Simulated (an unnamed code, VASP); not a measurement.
# BeCd2Te3 in VASP and in the unnamed code

```xyz
6
Lattice="4.9798 0.0000 0.0000 0.0000 4.9798 0.0000 0.0000 0.0000 10.4515" Properties=species:S:1:pos:R:3 pbc="T T T"
Be    0.0000    0.0000    0.0000
Cd    0.0000    0.0000    7.9536
Cd    0.0000    0.0000    2.4979
Te    0.0000    2.4899    0.0000
Te    2.4899    0.0000    0.0000
Te    0.0000    0.0000    5.2257
```

Alike in both runs: task relaxation of cell and atoms; functional PBE; k mesh 8 × 8 × 4; occupations gaussian, width 0.1 eV; no spin polarisation.

```csv
,VASP,unnamed code
version,VASP 6.6.1,unnamed code
potentials or method,"VASP PAW PBE potentials, release 64 (Be, Cd, Te)","scalar-relativistic, plane waves, PAW"
plane-wave cutoff (eV),600,420
valence electrons in the cell,44,90
```

VASP gave:

```
gap on the k mesh at the Fermi level, each at its own relaxed structure (eV)  : none
relaxed volume (Å³/atom)                                                      : 43.51
relaxed length of the cell vector where the two differ most in proportion (Å) : 10.223
```

Q: Estimate the unnamed code's values.

A: gap on the k mesh at the Fermi level, each at its own relaxed structure (eV): none; relaxed volume (Å³/atom): 43.42; relaxed length of the cell vector where the two differ most in proportion (Å): 10.195.

A gap of «none» marks a metal or a gap that the smearing closes. VASP's potentials hold 44 valence electrons a cell and the unnamed code's 90, so a difference there can come from the potentials and not from the codes.

Spin-orbit coupling is off throughout.

Run times:

- unnamed code: 8.4 min of wall time on 1 thread of an Intel Xeon at 2.5 GHz (Skylake/Cascade Lake), started by `dft run input.yaml --threads 1 --pin off --max-ram 2560MiB --backend cpu --events-out ev --progress --plain --runs-dir out`.

Each run was timed once on a host shared with other jobs, which can slow it. The unnamed code's time covers its whole relaxation, of 7 steps. The unnamed code was a development build.
